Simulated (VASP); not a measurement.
# ZnS in VASP: single point with PBEsol

Aim: the single point of ZnS with PBEsol.

Program: VASP 6.6.1. These are calculated values, not measurements. Logs are shortened: lines on timing, memory, paths and dates and some standing lists are left out, and cuts for length are marked.

## 1. The cell of the first run

The cell holds a slab with vacuum, 16 atoms: a = 6.208 Å, b = 3.782 Å, c = 23.918 Å, α = 90.00°, β = 90.00°, γ = 90.00°.

## 2. Single point, PBEsol

INCAR reads:

```
PREC = Accurate
ENCUT = 520
EDIFF = 1E-6
ISMEAR = -1
SIGMA = 0.05
LREAL = Auto
LASPH = T
NELM = 100
ALGO = Normal
ISIF = 2
LWAVE = F
LCHARG = F
GGA = PS
NBANDS = 86
```

KPOINTS reads:

```
regular mesh
0
Gamma
  4 6 1
```

POSCAR reads:

```
ZnS
1.0
    0.0000000000      0.0000000000      6.2076430000
    3.7822470000      0.0000000000      0.0000000000
    0.0000000000     23.9184090000      0.0000000000
Zn S
8 8
Direct
    0.9847200000      0.0009490000      0.3127240000
    0.9909050000      0.5003490000      0.4527600000
    0.9943620000      0.0006660000      0.5891230000
    0.0491110000      0.5007780000      0.7063990000
    0.5489710000      0.5002120000      0.2935070000
    0.4944040000      0.0006060000      0.4107460000
    0.4907850000      0.5007280000      0.5471170000
    0.4849040000      0.0007710000      0.6871600000
    0.3676390000      0.0005000000      0.3179790000
    0.3661360000      0.5005500000      0.4553440000
    0.3686320000      0.0006450000      0.5929390000
    0.3854040000      0.5008390000      0.7349820000
    0.8852310000      0.5010700000      0.2648960000
    0.8686490000      0.0005210000      0.4069470000
    0.8660800000      0.5006270000      0.5445260000
    0.8678220000      0.0008030000      0.6818970000
```

Potentials or basis: VASP PAW PBE potentials, release 64 (Zn, S).

Run with:

```
$ cat potpaw_PBE.64/Zn/POTCAR potpaw_PBE.64/S/POTCAR > POTCAR
$ mpirun -np 1 vasp_std > vasp.out
```

OUTCAR:

```text
PREC = Accurate
   ENCUT = 520
   EDIFF = 1E-6
   ISMEAR = -1
   LREAL = Auto
   LASPH = T
   NELM = 100
   ISIF = 2
   GGA = PS

 ion  position               nearest neighbor table
   1  0.985  0.001  0.313-  13 2.29  13 2.30  14 2.37   9 2.38
   2  0.991  0.500  0.453-  14 2.31  14 2.31  15 2.33  10 2.33
   3  0.994  0.001  0.589-  15 2.31  15 2.31  11 2.33  16 2.35
   4  0.049  0.501  0.706-  12 2.20  16 2.28  16 2.28
   5  0.549  0.500  0.294-  13 2.20   9 2.28   9 2.28
   6  0.494  0.001  0.411-  10 2.31  10 2.31  14 2.32   9 2.35
   7  0.491  0.501  0.547-  11 2.31  11 2.31  10 2.33  15 2.33
   8  0.485  0.001  0.687-  12 2.29  12 2.30  11 2.37  16 2.38
   9  0.368  0.001  0.318-   5 2.28   5 2.28   6 2.35   1 2.38
  10  0.366  0.501  0.455-   6 2.31   6 2.31   7 2.33   2 2.33
  11  0.369  0.001  0.593-   7 2.31   7 2.31   3 2.33   8 2.37
  12  0.385  0.501  0.735-   4 2.20   8 2.29   8 2.30
  13  0.885  0.501  0.265-   5 2.20   1 2.29   1 2.30
  14  0.869  0.001  0.407-   2 2.31   2 2.31   6 2.32   1 2.37
  15  0.866  0.501  0.545-   3 2.31   3 2.31   2 2.33   7 2.33
  16  0.868  0.001  0.682-   4 2.28   4 2.28   3 2.35   8 2.38

  LATTYP: Found a simple orthorhombic cell.
 ALAT       =     3.7822470000
 B/A-ratio  =     1.6412579612
 C/A-ratio  =     6.3238622438

  Lattice vectors:

 A1 = (  -3.7822470000,   0.0000000000,   0.0000000000)
 A2 = (   0.0000000000,   0.0000000000,   6.2076430000)
 A3 = (   0.0000000000,  23.9184090000,   0.0000000000)

Analysis of symmetry for initial positions (statically):
=====================================================================
 Subroutine PRICEL returns:
 Original cell was already a primitive cell.

 Routine SETGRP: Setting up the symmetry group for a
 simple orthorhombic supercell.

 Subroutine GETGRP returns: Found  1 space group operations
 (whereof  1 operations were pure point group operations)
 out of a pool of  8 trial point group operations.

The static configuration has the point symmetry C_1 .

Analysis of symmetry for dynamics (positions and initial velocities):
=====================================================================
 Subroutine PRICEL returns:
 Original cell was already a primitive cell.

 Routine SETGRP: Setting up the symmetry group for a
 simple orthorhombic supercell.

 Subroutine GETGRP returns: Found  1 space group operations
 (whereof  1 operations were pure point group operations)
 out of a pool of  8 trial point group operations.

The dynamic configuration has the point symmetry C_1 .

 Subroutine INISYM returns: Found  1 space group operations
 (whereof  1 operations are pure point group operations),
 and found     1 'primitive' translations

----------------------------------------------------------------------------------------

                                     Primitive cell

  volume of cell :     561.5765

  direct lattice vectors                    reciprocal lattice vectors
     0.000000000  0.000000000  6.207643000     0.000000000  0.000000000  0.161091738
     3.782247000  0.000000000  0.000000000     0.264393098  0.000000000  0.000000000
     0.000000000 23.918409000  0.000000000     0.000000000  0.041808801  0.000000000

  length of vectors
     6.207643000  3.782247000 23.918409000     0.161091738  0.264393098  0.041808801

  position of ions in fractional coordinates (direct lattice)
     0.984720000  0.000949000  0.312724000
     0.990905000  0.500349000  0.452760000
     0.994362000  0.000666000  0.589123000
     0.049111000  0.500778000  0.706399000
     0.548971000  0.500212000  0.293507000
     0.494404000  0.000606000  0.410746000
[... 8 lines left out ...]
     0.866080000  0.500627000  0.544526000
     0.867822000  0.000803000  0.681897000

  ion indices of the primitive-cell ions
   primitive index   ion index
                 1           1
                 2           2
                 3           3
                 4           4
                 5           5
                 6           6
[... 8 lines left out ...]
                15          15
                16          16

----------------------------------------------------------------------------------------

 KPOINTS: regular mesh

Automatic generation of k-mesh.
 Grid dimensions read from file:
 generate k-points for:    4    6    1

 Generating k-lattice:

  Cartesian coordinates                     Fractional coordinates (reciprocal lattice)
     0.000000000  0.000000000  0.040272935     0.250000000  0.000000000  0.000000000
     0.044065516  0.000000000  0.000000000     0.000000000  0.166666667  0.000000000
     0.000000000  0.041808801  0.000000000     0.000000000  0.000000000  1.000000000

  Length of vectors
     0.040272935  0.044065516  0.041808801

  Shift w.r.t. Gamma in fractional coordinates (k-lattice)
     0.000000000  0.000000000  0.000000000

 Subroutine IBZKPT returns following result:
 ===========================================

 Found     14 irreducible k-points:

 Following reciprocal coordinates:
            Coordinates               Weight
  0.000000  0.000000  0.000000      1.000000
  0.250000  0.000000  0.000000      2.000000
  0.500000  0.000000  0.000000      1.000000
  0.000000  0.166667  0.000000      2.000000
  0.250000  0.166667  0.000000      2.000000
 -0.250000  0.166667  0.000000      2.000000
  0.500000  0.166667  0.000000      2.000000
  0.000000  0.333333  0.000000      2.000000
  0.250000  0.333333  0.000000      2.000000
 -0.250000  0.333333  0.000000      2.000000
  0.500000  0.333333  0.000000      2.000000
  0.000000  0.500000  0.000000      1.000000
  0.250000  0.500000  0.000000      2.000000
  0.500000  0.500000  0.000000      1.000000
   k-points           NKPTS =     14   k-points in BZ     NKDIM =     14   number of bands    NBANDS=     86
   number of dos      NEDOS =    301   number of ions     NIONS =     16
   total plane-waves  NPLWV = 241920
   dimension x,y,z NGX =    48 NGY =   28 NGZ =  180
   dimension x,y,z NGXF=    96 NGYF=   56 NGZF=  360
   ions per type =               8   8
   NGX,Y,Z   is equivalent  to a cutoff of  12.85, 12.31, 12.51 a.u.
   NGXF,Y,Z  is equivalent  to a cutoff of  25.71, 24.61, 25.02 a.u.
 SYSTEM =  unknown system
   PREC   = accura    normal or accurate (medium, high low for compatibility)
   ISTART =      0    job   : 0-new  1-cont  2-samecut
   ICHARG =      2    charge: 1-file 2-atom 10-const
   ISPIN  =      1    spin polarized calculation?
   LNONCOLLINEAR =      F non collinear calculations
   LSORBIT =      F    spin-orbit coupling
   LASPH  =      T    aspherical Exc in radial PAW
   ENCUT  =  520.0 eV  38.22 Ry    6.18 a.u.  11.54  7.03 44.47*2*pi/ulx,y,z
   NELM   =    100;   NELMIN=  2; NELMDL= -5     # of ELM steps
   EDIFF  = 0.1E-05   stopping-criterion for ELM
   LREAL  =      T    real-space projection
   EDIFFG = 0.1E-04   stopping-criterion for IOM
   NSW    =      0    number of steps for IOM
   IBRION =     -1    ionic relax: 0-MD 1-quasi-New 2-CG
   NFREE  =      0    steps in history (QN), initial steepest desc. (CG)
   ISIF   =      2    stress and relaxation
   ISYM   =      2    0-nonsym 1-usesym 2-fastsym
   POTIM  = 0.5000    time-step for ionic-motion
   TEBEG  =    0.0;   TEEND  =   0.0 temperature during run
   PSTRESS=    0.0 pullay stress
   NELECT =     144.0000    total number of electrons
   NUPDOWN=      -1.0000    fix difference up-down
   EMIN   =  10.00;   EMAX   =-10.00  energy-range for DOS
   EFERMI =   0.00;   METHOD = LEGACY
   ISMEAR =    -1;   SIGMA  =   0.05  broadening in eV -4-tet -1-fermi 0-gaus
   EFERMI_NEDOS =   21; number of points for ismear=-14 and -15
   IALGO  =     38    algorithm
   IMIX   =      4    mixing-type and parameters
     AMIX     =   0.40;   BMIX     =  1.00
     AMIX_MAG =   1.60;   BMIX_MAG =  1.00
  volume/ion in A,a.u.               =      35.10       236.86
  Fermi-wavevector in a.u.,A,eV,Ry     =   1.040062  1.965433 14.717825  1.081730
  Thomas-Fermi vector in A             =   2.174621
   LORBIT       =      0    0 simple, 1 ext, 2 COOP (PROOUT), +10 PAW based schemes
   GGA     = PS    functional components
   LHFCALC =     F    Hartree Fock is set to
   AEXX    =    0.0000 exact exchange contribution
   IVDW    =     0    specifies the selected vdW correction
   LEPSILON=     F    determine dielectric tensor
   LRPA    =     F    only Hartree local field effects (RPA)
 non-spin polarized calculation
  energy-cutoff  :      520.00
  volume of cell :      561.58
 maximum number of plane-waves:     15158
 NGX is ok and might be reduce to    48

 number of electron     144.0000076 magnetization

 Free energy of the ion-electron system (eV)
  ---------------------------------------------------
  ext. energy  EPLUGINS =         0.00000000
  ---------------------------------------------------
  free energy    TOTEN  =       -59.27727203 eV

  energy without entropy =      -59.27727203  energy(sigma->0) =      -59.27727203

 E-fermi :  -0.3210     XC(G=0):  -5.9225

 val. band max:       -1.4183108571   @ k =   0.0000   0.0000   0.0000
 cond. band min:       0.8206657579   @ k =   0.0000   0.0000   0.0000
 fundamental gap:      2.2389766150
 Fermi energy:        -0.3210480854

 k-point     1 :       0.0000    0.0000    0.0000
  band No.  band energies     occupation
      1     -14.7789      2.00000
      2     -14.5411      2.00000
      3     -14.2122      2.00000
      4     -13.9293      2.00000
      5     -13.7813      2.00000
      6     -13.6080      2.00000
[... 76 lines left out ...]
     83       4.0595      0.00000
     84       4.1405      0.00000

 k-point     2 :       0.2500    0.0000    0.0000
  band No.  band energies     occupation
      1     -14.6610      2.00000
      2     -14.4472      2.00000
      3     -14.1539      2.00000
      4     -13.9424      2.00000
      5     -13.8859      2.00000
      6     -13.7156      2.00000
[... 1033 lines left out ...]
     83       4.0432      0.00000
     84       4.2259      0.00000

 k-point    14 :       0.5000    0.5000    0.0000
  band No.  band energies     occupation
      1     -13.8347      2.00000
      2     -13.8341      2.00000
      3     -13.7296      2.00000
      4     -13.7283      2.00000
      5     -13.6186      2.00000
      6     -13.6181      2.00000
[... 76 lines left out ...]
     83       3.7193      0.00000
     84       3.7198      0.00000
 [bands above 84 left out]

------------------------ aborting loop because EDIFF is reached ----------------------------------------

  FORCE on cell =-STRESS in cart. coord.  units (eV):
  Direction    XX          YY          ZZ          XY          YZ          ZX
  --------------------------------------------------------------------------------------
  -------------------------------------------------------------------------------------
  Total       -0.5297127      0.2204944      0.2473540      0.0050542     -0.0055768      0.0085141
  in kB       -1.5112699      0.6290704      0.7057007      0.0144196     -0.0159107      0.0242908
  external PRESSURE =      -0.0588329 kB  Pullay stress =       0.0000000 kB

 VOLUME and BASIS-vectors are now :
 -----------------------------------------------------------------------------
  energy-cutoff  :      520.00
  volume of cell :      561.58
      direct lattice vectors                 reciprocal lattice vectors
     0.000000000  0.000000000  6.207643000     0.000000000  0.000000000  0.161091738
     3.782247000  0.000000000  0.000000000     0.264393098  0.000000000  0.000000000
     0.000000000 23.918409000  0.000000000     0.000000000  0.041808801  0.000000000

 POSITION                                       TOTAL-FORCE (eV/Angst)
 -----------------------------------------------------------------------------------
      0.00359      7.47986      6.11279         0.003013     -0.006271     -0.002088
      1.89244     10.82930      6.15118         0.003795      0.003607      0.002988
      0.00252     14.09088      6.17264        -0.001037      0.004297      0.004109
      1.89407     16.89594      0.30486         0.000782     -0.012017      0.000267
      1.89193      7.02022      3.40782         0.006998      0.009645     -0.000174
      0.00229      9.82439      3.06908        -0.001498     -0.004591      0.003310
[... 8 lines left out ...]
      1.89349     13.02420      5.37632         0.001497     -0.001648      0.002295
      0.00304     16.30989      5.38713        -0.001785      0.010140     -0.005161
 -----------------------------------------------------------------------------------
    total drift:                               -0.004170      0.001234     -0.001184

  FREE ENERGIE OF THE ION-ELECTRON SYSTEM (eV)
  ---------------------------------------------------
  free  energy   TOTEN  =       -59.2772720326 eV

  energy  without entropy=      -59.2772720325  energy(sigma->0) =      -59.27727203
```

It took 27 min on 1 thread of Intel Xeon Platinum 8488C (Sapphire Rapids), shared host; peak memory 0.75 GiB.

Results:

```
Free energy            : -59.2773 eV
Largest force          : 0.021 eV/Å
Band gap on the k mesh : 2.24 eV
```

Forces on the atoms (eV/Å):
```
Zn   0.003 -0.006 -0.002
Zn   0.004  0.004  0.003
Zn  -0.001  0.004  0.004
Zn   0.001 -0.012  0.000
Zn   0.007  0.010  0.000
Zn  -0.001 -0.005  0.003
Zn  -0.002 -0.003  0.006
Zn   0.002  0.005 -0.003
S   -0.005 -0.007 -0.002
S    0.002  0.002  0.002
S    0.003  0.001 -0.003
S   -0.003  0.020 -0.001
S   -0.006 -0.020 -0.001
S   -0.002 -0.002 -0.004
S    0.001 -0.002  0.002
S   -0.002  0.010 -0.005
```

Levels at points of the mesh, in eV from the valence-band top:
```csv
k point,band 69,band 70,band 71,band 72,band 73,band 74,band 75,band 76
"(0.00, 0.00, 0.00)",-0.43,-0.26,-0.11,0.00,2.24,2.78,3.35,3.36
"(0.50, 0.00, 0.00)",-0.53,-0.53,-0.48,-0.48,3.19,3.19,3.53,3.53
"(0.00, 0.50, 0.00)",-1.49,-1.14,-1.11,-1.01,3.34,3.64,3.87,4.09
"(0.50, 0.50, 0.00)",-1.54,-1.54,-1.25,-1.25,3.27,3.27,3.70,3.70
```

Caveat: there is no dipole correction, which matters where the two faces differ; the PAW data sets were made with another functional, which shifts forces and pressure a little.
